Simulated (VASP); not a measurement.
# Ni (Pm-3m) in VASP: notebook

Runs on Ni. Level: r2SCAN. Tasks: single point.

Program: VASP 6.6.1. These are calculated values, not measurements. Logs are shortened: lines on timing, memory, paths and dates and some standing lists are left out, and cuts for length are marked.

### Step 1. The cell of the first run

The structure is cubic, space group Pm-3m (No. 221). Conventional cell: a = 2.261 Å, b = 2.261 Å, c = 2.261 Å, α = 90.00°, β = 90.00°, γ = 90.00°. Ni (site symmetry m-3m) has 6 Ni at 2.26 Å within 3.0 Å.

This isn't the form of Ni at room conditions, which is fcc.

### Step 2. Single point, r2SCAN (11.56 Å³/atom)

The input, POSCAR:

```
Ni
1.0
    2.2611230918      0.0000000000      0.0000000000
    0.0000000000      2.2611230918      0.0000000000
    0.0000000000      0.0000000000      2.2611230918
Ni
1
Direct
    0.0000000000      0.0000000000      0.0000000000
```

The input, INCAR.step1:

```
PREC     = Accurate       # precision mode
ENCUT    = 520            # plane-wave cutoff, eV
ISMEAR   = -1             # smearing method
SIGMA    = 0.1            # smearing width, eV
LREAL    = False          # projectors in reciprocal space
LASPH    = True           # aspherical terms in the spheres
NELM     = 100            # most SCF steps
NBANDS   = 11             # bands
GGA      = PE             # functional
ALGO     = Normal         # electronic algorithm
EDIFF    = 1E-4           # SCF threshold, eV
LWAVE    = True           # write WAVECAR
LCHARG   = False          # write CHGCAR
```

The input, INCAR.step2:

```
PREC     = Accurate       # precision mode
ENCUT    = 520            # plane-wave cutoff, eV
EDIFF    = 1E-6           # SCF threshold, eV
ISMEAR   = -1             # smearing method
SIGMA    = 0.1            # smearing width, eV
LREAL    = False          # projectors in reciprocal space
LASPH    = True           # aspherical terms in the spheres
NELM     = 100            # most SCF steps
ALGO     = Normal         # electronic algorithm
ISIF     = 2              # what is computed and relaxed
LWAVE    = False          # write WAVECAR
LCHARG   = False          # write CHGCAR
METAGGA  = R2SCAN         # meta-GGA
LMIXTAU  = True         
NBANDS   = 11             # bands
ISTART   = 1
```

The input, KPOINTS:

```
Automatic mesh
0
Gamma
  15 15 15
```

Potentials or basis: VASP PAW PBE potentials, release 64 (Ni).

Launch:

```
> cat potpaw_PBE.64/Ni/POTCAR > POTCAR
> cp INCAR.step1 INCAR
> mpirun -np 1 vasp_std > vasp.out
> cp INCAR.step2 INCAR
> mpirun -np 1 vasp_std > vasp.out
```

OUTCAR:

```text
PREC = Accurate
   ENCUT = 520
   EDIFF = 1E-6
   ISMEAR = -1
   LREAL = False
   LASPH = True
   NELM = 100
   ISIF = 2
   METAGGA = R2SCAN
   ISTART = 1

 ion  position               nearest neighbor table
   1  0.000  0.000  0.000-

  LATTYP: Found a simple cubic cell.
 ALAT       =     2.2611230918

  Lattice vectors:

 A1 = (   2.2611230918,   0.0000000000,   0.0000000000)
 A2 = (   0.0000000000,   2.2611230918,   0.0000000000)
 A3 = (   0.0000000000,   0.0000000000,   2.2611230918)

Analysis of symmetry for initial positions (statically):
=====================================================================
 Subroutine PRICEL returns:
 Original cell was already a primitive cell.

 Routine SETGRP: Setting up the symmetry group for a
 simple cubic supercell.

 Subroutine GETGRP returns: Found 48 space group operations
 (whereof 48 operations were pure point group operations)
 out of a pool of 48 trial point group operations.

The static configuration has the point symmetry O_h .

Analysis of symmetry for dynamics (positions and initial velocities):
=====================================================================
 Subroutine PRICEL returns:
 Original cell was already a primitive cell.

 Routine SETGRP: Setting up the symmetry group for a
 simple cubic supercell.

 Subroutine GETGRP returns: Found 48 space group operations
 (whereof 48 operations were pure point group operations)
 out of a pool of 48 trial point group operations.

The dynamic configuration has the point symmetry O_h .

 Subroutine INISYM returns: Found 48 space group operations
 (whereof 48 operations are pure point group operations),
 and found     1 'primitive' translations

----------------------------------------------------------------------------------------

                                     Primitive cell

  volume of cell :      11.5604

  direct lattice vectors                    reciprocal lattice vectors
     2.261123092  0.000000000  0.000000000     0.442258099  0.000000000  0.000000000
     0.000000000  2.261123092  0.000000000     0.000000000  0.442258099  0.000000000
     0.000000000  0.000000000  2.261123092     0.000000000  0.000000000  0.442258099

  length of vectors
     2.261123092  2.261123092  2.261123092     0.442258099  0.442258099  0.442258099

  position of ions in fractional coordinates (direct lattice)
     0.000000000  0.000000000  0.000000000

  ion indices of the primitive-cell ions
   primitive index   ion index
                 1           1

----------------------------------------------------------------------------------------

 KPOINTS: Automatic mesh

Automatic generation of k-mesh.
 Grid dimensions read from file:
 generate k-points for:   15   15   15

 Generating k-lattice:

  Cartesian coordinates                     Fractional coordinates (reciprocal lattice)
     0.029483873  0.000000000  0.000000000     0.066666667  0.000000000  0.000000000
     0.000000000  0.029483873  0.000000000     0.000000000  0.066666667  0.000000000
     0.000000000  0.000000000  0.029483873     0.000000000  0.000000000  0.066666667

  Length of vectors
     0.029483873  0.029483873  0.029483873

  Shift w.r.t. Gamma in fractional coordinates (k-lattice)
     0.000000000  0.000000000  0.000000000

 Subroutine IBZKPT returns following result:
 ===========================================

 Found    120 irreducible k-points:

 Following reciprocal coordinates:
            Coordinates               Weight
  0.000000  0.000000  0.000000      1.000000
  0.066667  0.000000  0.000000      6.000000
  0.133333  0.000000  0.000000      6.000000
  0.200000  0.000000  0.000000      6.000000
  0.266667  0.000000  0.000000      6.000000
  0.333333  0.000000  0.000000      6.000000
[... 16 lines left out ...]
  0.266667  0.200000  0.000000     24.000000
  0.333333  0.200000  0.000000     24.000000
 [... further k-points ...]
   k-points           NKPTS =    120   k-points in BZ     NKDIM =    120   number of bands    NBANDS=     11
   number of dos      NEDOS =    301   number of ions     NIONS =      1
   total plane-waves  NPLWV =   5832
   dimension x,y,z NGX =    18 NGY =   18 NGZ =   18
   dimension x,y,z NGXF=    36 NGYF=   36 NGZF=   36
   ions per type =               1
   NGX,Y,Z   is equivalent  to a cutoff of  13.23, 13.23, 13.23 a.u.
   NGXF,Y,Z  is equivalent  to a cutoff of  26.47, 26.47, 26.47 a.u.
 SYSTEM =  unknown system
   PREC   = accura    normal or accurate (medium, high low for compatibility)
   ISTART =      1    job   : 0-new  1-cont  2-samecut
   ICHARG =      0    charge: 1-file 2-atom 10-const
   ISPIN  =      1    spin polarized calculation?
   LNONCOLLINEAR =      F non collinear calculations
   LSORBIT =      F    spin-orbit coupling
   LASPH  =      T    aspherical Exc in radial PAW
   ENCUT  =  520.0 eV  38.22 Ry    6.18 a.u.   4.20  4.20  4.20*2*pi/ulx,y,z
   NELM   =    100;   NELMIN=  2; NELMDL=  0     # of ELM steps
   EDIFF  = 0.1E-05   stopping-criterion for ELM
   LREAL  =      F    real-space projection
   EDIFFG = 0.1E-04   stopping-criterion for IOM
   NSW    =      0    number of steps for IOM
   IBRION =     -1    ionic relax: 0-MD 1-quasi-New 2-CG
   NFREE  =      0    steps in history (QN), initial steepest desc. (CG)
   ISIF   =      2    stress and relaxation
   ISYM   =      2    0-nonsym 1-usesym 2-fastsym
   POTIM  = 0.5000    time-step for ionic-motion
   TEBEG  =    0.0;   TEEND  =   0.0 temperature during run
   PSTRESS=    0.0 pullay stress
   NELECT =      10.0000    total number of electrons
   NUPDOWN=      -1.0000    fix difference up-down
   EMIN   =  10.00;   EMAX   =-10.00  energy-range for DOS
   EFERMI =   0.00;   METHOD = LEGACY
   ISMEAR =    -1;   SIGMA  =   0.10  broadening in eV -4-tet -1-fermi 0-gaus
   EFERMI_NEDOS =   21; number of points for ismear=-14 and -15
   IALGO  =     38    algorithm
   IMIX   =      4    mixing-type and parameters
     AMIX     =   0.40;   BMIX     =  1.00
     AMIX_MAG =   1.60;   BMIX_MAG =  1.00
  volume/ion in A,a.u.               =      11.56        78.01
  Fermi-wavevector in a.u.,A,eV,Ry     =   1.559854  2.947697 33.104942  2.433145
  Thomas-Fermi vector in A             =   2.663152
   LORBIT       =      0    0 simple, 1 ext, 2 COOP (PROOUT), +10 PAW based schemes
   METAGGA = R2SCAN    functional components
   LHFCALC =     F    Hartree Fock is set to
   AEXX    =    0.0000 exact exchange contribution
   IVDW    =     0    specifies the selected vdW correction
   LEPSILON=     F    determine dielectric tensor
   LRPA    =     F    only Hartree local field effects (RPA)
 non-spin polarized calculation
  energy-cutoff  :      520.00
  volume of cell :       11.56
 maximum number of plane-waves:       320
 NGX is ok and might be reduce to    18
   NGX =  9   NGY =  9   NGZ =  9

 number of electron       9.9999995 magnetization

 Free energy of the ion-electron system (eV)
  ---------------------------------------------------
  ext. energy  EPLUGINS =         0.00000000
  ---------------------------------------------------
  free energy    TOTEN  =       -11.15501794 eV

  energy without entropy =      -11.08928116  energy(sigma->0) =      -11.12214955

 E-fermi :   8.3290     XC(G=0): -13.7343

 val. band max:        8.3246718977   @ k =   0.1333   0.0667   0.0000
 cond. band min:       8.3300320316   @ k =   0.4000   0.3333   0.3333
 fundamental gap:      0.0053601338
 Fermi energy:         8.3290121266

 k-point     1 :       0.0000    0.0000    0.0000
  band No.  band energies     occupation
      1      -0.3528      2.00000
      2       4.5901      2.00000
      3       4.5901      2.00000
      4       8.3615      0.83905
      5       8.3615      0.83904
      6       8.3615      0.83904
      7      29.9155      0.00000
      8      29.9155      0.00000
      9      29.9155      0.00000
     10      33.7440      0.00000
     11      33.7440      0.00000

 k-point     2 :       0.0667    0.0000    0.0000
  band No.  band energies     occupation
      1      -0.2074      2.00000
      2       4.6117      2.00000
      3       4.6588      2.00000
      4       8.3040      1.12442
      5       8.3040      1.12441
      6       8.3661      0.81685
      7      27.9768      0.00000
      8      30.1128      0.00000
      9      30.1128      0.00000
     10      33.7707      0.00000
     11      35.1462      0.00000

 k-point     3 :       0.1333    0.0000    0.0000
  band No.  band energies     occupation
      1       0.2203      2.00000
      2       4.6731      2.00000
      3       4.8583      2.00000
      4       8.1442      1.72770
      5       8.1443      1.72769
      6       8.3790      0.75503
      7      24.9135      0.00000
      8      30.6927      0.00000
      9      30.6927      0.00000
     10      33.8513      0.00000
     11      36.3318      0.00000

 k-point     4 :       0.2000    0.0000    0.0000
  band No.  band energies     occupation
      1       0.9026      2.00000
      2       4.7646      2.00000
      3       5.1709      2.00000
      4       7.9158      1.96841
      5       7.9158      1.96841
      6       8.3982      0.66745
      7      21.8715      0.00000
      8      31.6229      0.00000
      9      31.6229      0.00000
     10      33.9854      0.00000
     11      36.8347      0.00000
[... 239 lines left out ...]
 k-point    22 :       0.2000    0.2000    0.0000
  band No.  band energies     occupation
      1       2.0623      2.00000
      2       5.1018      2.00000
      3       5.6136      2.00000
      4       7.5195      1.99939
      5       7.9224      1.96628
      6       8.0225      1.91087
      7      22.1829      0.00000
      8      24.1597      0.00000
      9      33.2744      0.00000
     10      35.7975      0.00000
     11      40.0049      0.00000

 k-point    23 :       0.2667    0.2000    0.0000
  band No.  band energies     occupation
      1       2.8307      2.00000
      2       5.2142      2.00000
      3       5.9643      2.00000
      4       7.4464      1.99971
      5       7.7204      1.99546
      6       8.0155      1.91663
      7      19.9283      0.00000
      8      24.4709      0.00000
      9      34.4760      0.00000
     10      36.1683      0.00000
     11      37.4164      0.00000

 k-point    24 :       0.3333    0.2000    0.0000
  band No.  band energies     occupation
      1       3.6284      2.00000
      2       5.2874      2.00000
      3       6.1489      2.00000
      4       7.5012      1.99949
      5       7.7950      1.99046
      6       8.0423      1.89236
      7      17.3811      0.00000
      8      25.5364      0.00000
      9      34.8677      0.00000
     10      35.9386      0.00000
     11      36.6887      0.00000

 [... further k-points ...]
[... 5 lines left out ...]
  --------------------------------------------------------------------------------------
  -------------------------------------------------------------------------------------
  Total        0.5576390      0.5576390      0.5576390      0.0000000      0.0000000      0.0000000
  in kB       77.2842692     77.2842692     77.2842692      0.0000000      0.0000000      0.0000000
  external PRESSURE =      77.2842692 kB  Pullay stress =       0.0000000 kB

 VOLUME and BASIS-vectors are now :
 -----------------------------------------------------------------------------
  energy-cutoff  :      520.00
  volume of cell :       11.56
      direct lattice vectors                 reciprocal lattice vectors
     2.261123092  0.000000000  0.000000000     0.442258099  0.000000000  0.000000000
     0.000000000  2.261123092  0.000000000     0.000000000  0.442258099  0.000000000
     0.000000000  0.000000000  2.261123092     0.000000000  0.000000000  0.442258099

 POSITION                                       TOTAL-FORCE (eV/Angst)
 -----------------------------------------------------------------------------------
      0.00000      0.00000      0.00000         0.000000      0.000000      0.000000
 -----------------------------------------------------------------------------------
    total drift:                                0.000000      0.000000      0.000000

  FREE ENERGIE OF THE ION-ELECTRON SYSTEM (eV)
  ---------------------------------------------------
  free  energy   TOTEN  =       -11.1550179397 eV

  energy  without entropy=      -11.0892811630  energy(sigma->0) =      -11.12214955
```

Wall time 1.7 min (1 thread of Intel Xeon 8259CL, shared host); peak memory 0.13 GiB.

What came out:

| Property | Result |
| --- | --- |
| Free energy | -11.1550 eV |
| Pressure | 7.7 GPa |
| Band gap on the k mesh | zero (bands 5 and 6 overlap by 1.47 eV) |

Caveat: the cell stands under pressure; the PAW data sets were made with another functional, which shifts forces and pressure a little; the run has no spin polarisation. Spin polarisation is off, so any magnetic state and its effect on volume and gap are missing.

(Continued in part 2 of 2.)
